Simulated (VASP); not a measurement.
La, 2 atoms in the cell. The typed cell holds 2 atoms: a = 3.750 Å, b = 3.783 Å, c = 6.071 Å, α = 90.41°, β = 91.14°, γ = 120.85°.  This cell differs from its parent crystal: equal xy, yz and zx shear strains of -2 %.

* Program: VASP 6.6.1
* Task: electric field gradients
* Functional: LDA
* Potentials or basis: VASP PAW LDA potentials, release 64 (La)
* Cutoff: 520 eV
* k mesh: 11 × 11 × 6
* Occupations: fermi-dirac, width 0.05 eV
* Spin: no spin polarisation
* Dipole correction: no
* Further INCAR settings: ALGO = Normal; EDIFF = 1e-08; NBANDS = 18

Potentials or basis: VASP PAW LDA potentials, release 64 (La).

Run with:

```bash
$ cat potpaw_LDA.64/La/POTCAR > POTCAR
$ mpirun -np 1 vasp_std > vasp.out
```

Hardware: 1 thread of AMD EPYC 7R43 64-Core Processor (Zen 3), on a shared host.

Q: How long does it take, and how much memory?

A: It took 12 min on 1 thread of AMD EPYC 7R43 64-Core Processor (Zen 3), on a shared host, peak memory 0.52 GiB. Counts: scf iterations 15, k points 364.
